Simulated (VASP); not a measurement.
A run of VASP 6.6.1:

The input INCAR:

```
SYSTEM = MgS
  PREC = Accurate
  ENCUT = 600
  EDIFF = 1E-6
  ISMEAR = 0
  SIGMA = 0.02
  LREAL = .FALSE.
  LASPH = .TRUE.
  NELM = 120
  ALGO = Normal
  ISIF = 2
  LWAVE = .FALSE.
  LCHARG = .FALSE.
  GGA = PS
  NBANDS = 11
  GGA_COMPAT = .FALSE.
```

File KPOINTS:

```
regular mesh
0
G
  6 6 6
  0 0 0
```

File POSCAR:

```
MgS
1.0
   -0.0211232351      2.5758595588      2.5758595588
    2.5758595588     -0.0211232351      2.5758595588
    2.5758595588      2.5758595588     -0.0211232351
Mg S
1 1
Direct
    0.0000000000      0.0000000000      0.0000000000
    0.5000000000      0.5000000000      0.5000000000
```

Potentials or basis: VASP PAW PBE potentials, release 64 (Mg, S).

The run is started by

```console
$ cat potpaw_PBE.64/Mg/POTCAR potpaw_PBE.64/S/POTCAR > POTCAR
$ mpirun -np 1 vasp_std > vasp.out
```

Hardware: 1 thread of Intel Xeon 8481C (shared host).

Estimate the wall time of this run.

Wall time 14 s on 1 thread of Intel Xeon 8481C, on a shared host, peak memory 0.17 GiB. Counts: scf iterations 11, k points 32.
